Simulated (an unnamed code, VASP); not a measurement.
## Li3Zn2 in VASP and in the unnamed code

INCAR

```
PREC = Accurate
ENCUT = 600
EDIFF = 1E-6
ISMEAR = 0
SIGMA = 0.1
LREAL = False
LASPH = True
NELM = 100
ALGO = Normal
ISIF = 3
LWAVE = False
LCHARG = False
GGA = PE
IBRION = 2
NSW = 90
EDIFFG = -0.04
```

The input KPOINTS:

```
regular mesh
0
Gamma
  4 4 4
```

File POSCAR:

```
Li3Zn2
1.0
    2.8533578900     -2.9660187400      0.0000000000
    2.8533578900      2.9660187400      0.0000000000
    0.0000000000      0.0000000000      4.3737381200
Li Zn
3 2
Direct
    0.1748700700      0.8251299300      0.5000000000
    0.8251299300      0.1748700700      0.5000000000
    0.5000000000      0.5000000000      0.5000000000
    0.7807865300      0.7807865300      0.0000000000
    0.2192134700      0.2192134700      0.0000000000
```

Input for the unnamed code:

```yaml
crystal:
  lattice:
    - [2.85335789, -2.96601874, 0.0]
    - [2.85335789, 2.96601874, 0.0]
    - [0.0, 0.0, 4.37373812]
  atoms:
    - { symbol: Li, position: [0.17487007, 0.82512993, 0.5] }
    - { symbol: Li, position: [0.82512993, 0.17487007, 0.5] }
    - { symbol: Li, position: [0.5, 0.5, 0.5] }
    - { symbol: Zn, position: [0.78078653, 0.78078653, 0.0] }
    - { symbol: Zn, position: [0.21921347, 0.21921347, 0.0] }
basis:
  ecutwfc: 420
kpoints:
  mp_grid: { grid: [4, 4, 4] }
hamiltonian:
  xc: pbe
scf:
  occupations: { method: gaussian, width: 0.1 }
  lower_state_search: "off"
output:
  forces: true
  stress: true
  eigenvalues: true
relax:
  adjacent_minimum: "off"
  f_tol: 0.04
  max_steps: 70
  cell: { stress_tol: 0.4 }
```

Alike in both runs: task relaxation of cell and atoms; functional PBE; k mesh 4 × 4 × 4; occupations gaussian, width 0.1 eV; no spin polarisation.

|  | VASP | unnamed code |
| --- | --- | --- |
| version | VASP 6.6.1 | unnamed code |
| potentials or method | VASP PAW PBE potentials, release 64 (Li_sv, Zn), cutoff 600 eV | scalar-relativistic, plane waves, PAW |
| valence electrons in the cell | 33 | 33 |

The unnamed code gave:

```
gap on the k mesh at the Fermi level, each at its own relaxed structure (eV) : none
relaxed volume (Å³/atom)                                                     : 18.12
relaxed cell length with the largest relative difference (Å)                 : 4.750
```

**Question.** Which values does VASP return?

**Answer.** gap on the k mesh at the Fermi level, each at its own relaxed structure (eV): none; relaxed volume (Å³/atom): 17.21; relaxed cell length with the largest relative difference (Å): 4.537.

A gap of «none» marks a metal or a gap that the smearing closes. One of these differences is far larger than is usual between the two programs; its cause wasn't traced.

The k mesh is coarse, so the values compare programs but aren't converged. Noted on VASP's run: the cutoff is short for stress, so the pressure is rough; the volume moved by over 15 %.

How long it took:

- unnamed code: 27 s of wall time on 1 thread of an AMD EPYC 7B13 (Zen 3), started by `dft run input.yaml --threads 1 --pin off --max-ram 2560MiB --backend cpu --events-out ev --progress --plain --runs-dir out`.

Each time is that of a single run on a host shared with other jobs, which can slow it. The unnamed code's time covers its whole relaxation, of 14 steps. The unnamed code was a development build.
